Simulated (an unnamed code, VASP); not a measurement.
## Two plane-wave programs on Na

INCAR

```
PREC = Accurate
ENCUT = 520
EDIFF = 1E-6
ISMEAR = 0
SIGMA = 0.05
LREAL = False
LASPH = True
NELM = 100
ALGO = Normal
ISIF = 2
LWAVE = False
LCHARG = False
GGA = PE
NBANDS = 10
```

File KPOINTS:

```
regular mesh
0
Gamma
  6 6 6
```

File POSCAR:

```
Na
1.0
    0.0000000000      2.6647334078      2.6647334078
    2.6647334078      0.0000000000      2.6647334078
    2.6647334078      2.6647334078      0.0000000000
Na
1
Direct
    0.0000000000      0.0000000000      0.0000000000
```

Input for the unnamed code:

```yaml
crystal:
  lattice:
    - [0.0, 2.6647334078, 2.6647334078]
    - [2.6647334078, 0.0, 2.6647334078]
    - [2.6647334078, 2.6647334078, 0.0]
  atoms:
    - { symbol: Na, position: [0.0, 0.0, 0.0] }
basis:
  ecutwfc: 600
  ecutrho_ratio: 5
kpoints:
  mp_grid: { grid: [6, 6, 6] }
hamiltonian:
  xc: pbe
scf:
  occupations: { method: gaussian, width: 0.05 }
output:
  forces: true
  stress: true
  eigenvalues: true
```

Alike in both runs: task single point; functional PBE; k mesh 6 × 6 × 6; occupations gaussian, width 0.05 eV; no spin polarisation.

|  | VASP | unnamed code |
| --- | --- | --- |
| version | VASP 6.6.1 | unnamed code |
| potentials or method | VASP PAW PBE potentials, release 64 (Na_pv) | scalar-relativistic, plane waves, PAW |
| plane-wave cutoff (eV) | 520 | 600 |
| valence electrons in the cell | 7 | 9 |

|  | VASP | unnamed code | unnamed code less VASP |
| --- | --- | --- | --- |
| gap on the k mesh at the Fermi level (eV) | none | none | - |
| pressure (GPa) | -0.2 | -0.1 | +0.03 |

A gap of «none» marks a metal or a gap that the smearing closes. With one functional, cell and mesh, what is left measures potentials, basis and numerics. VASP's potentials hold 7 valence electrons a cell and the unnamed code's 9, so a difference there can come from the potentials and not from the codes.
